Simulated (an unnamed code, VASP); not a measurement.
## CuO: VASP beside the unnamed code

INCAR

```
PREC = Accurate
ENCUT = 520
EDIFF = 1E-6
ISMEAR = 0
SIGMA = 0.1
LREAL = F
LASPH = T
NELM = 150
ALGO = Normal
ISIF = 2
LWAVE = F
LCHARG = F
ISPIN = 2
MAGMOM = 1 1 0 0
LORBIT = 11
LMAXMIX = 4
LDAU = T
LDAUTYPE = 2
LDAUL = 2 -1
LDAUU = 4 0
LDAUJ = 0 0
LDAUPRINT = 1
GGA = PE
NBANDS = 29
```

KPOINTS

```
Automatic mesh
0
Gamma
  14 14 8
```

POSCAR

```
CuO
1.0
    1.9363932302     -2.0945186667      0.0000000000
    1.9363932302      2.0945186667      0.0000000000
    0.0000000000      0.0000000000      5.0145979616
Cu O
2 2
Direct
    0.0000000000      0.5000000000      0.0000000000
    0.5000000000      0.0000000000      0.5000000000
    0.5000000000      0.5000000000      0.2500000000
    0.5000000000      0.5000000000      0.7500000000
```

Input for the unnamed code:

```yaml
crystal:
  lattice:
    - [1.9363932302, -2.0945186667, 0.0]
    - [1.9363932302, 2.0945186667, 0.0]
    - [0.0, 0.0, 5.0145979616]
  atoms:
    - { symbol: Cu, position: [0.0, 0.5, 0.0], spin: 1.0 }
    - { symbol: Cu, position: [0.5, 0.0, 0.5], spin: 1.0 }
    - { symbol: O, position: [0.5, 0.5, 0.25] }
    - { symbol: O, position: [0.5, 0.5, 0.75] }
basis:
  ecutwfc: 420
kpoints:
  mp_grid: { grid: [14, 14, 8] }
hamiltonian:
  xc: pbe
  hubbard: { sites: [{ species: Cu, l: d, u_eff: 4.0 }] }
scf:
  occupations: { method: gaussian, width: 0.1 }
output:
  forces: true
  stress: true
  eigenvalues: true
  populations: true
magnetization:
  spin_polarized: true
```

Alike in both runs: task single point; functional PBE; k mesh 14 × 14 × 8; occupations gaussian, width 0.1 eV; collinear spin; Hubbard terms Cu d U = 4.0 eV.

|  | VASP | unnamed code |
| --- | --- | --- |
| version | VASP 6.6.1 | unnamed code |
| potentials or method | VASP PAW PBE potentials, release 64 (Cu, O) | scalar-relativistic, plane waves, PAW |
| plane-wave cutoff (eV) | 520 | 420 |
| valence electrons in the cell | 34 | 50 |

```csv
,VASP,unnamed code,unnamed code less VASP
gap on the k mesh at the Fermi level (eV),none,none,-
pressure (GPa),15.9,20.1,+4.21
"traceless stress, the component that is largest in VASP (GPa)",5.93,6.35,+0.416
net moment per atom (μB),0.49,0.46,-0.026
size of the moment on the site where the two differ most (μB),0.63,0.58,-0.050
```

Site moments also hang on the region over which each program counts them. The programs project onto different local orbitals, so the same U acts differently, and such runs can settle in different states. A gap of «none» marks a metal or a gap that the smearing closes. VASP's potentials hold 34 valence electrons a cell and the unnamed code's 50, so a difference there can come from the potentials and not from the codes. The unnamed code's warnings: filled band counts differ across k points.

Time and hardware:

|  | VASP | unnamed code |
| --- | --- | --- |
| wall time | not given | 118 s |
| run on | 1 core | 1 thread |
| processor | virtual AMD Turin | Arm Neoverse V1 |
| launch command | `mpirun -np 1 vasp_std > vasp.out` | `dft run input.yaml --threads 1 --pin off --max-ram 2560MiB --backend cpu --events-out ev --progress --plain --runs-dir out` |

Each time is that of a single run on a shared host, so it is rough. A run may also have computed things that aren't shown. The unnamed code was a development build. These times show the scale of the cost.
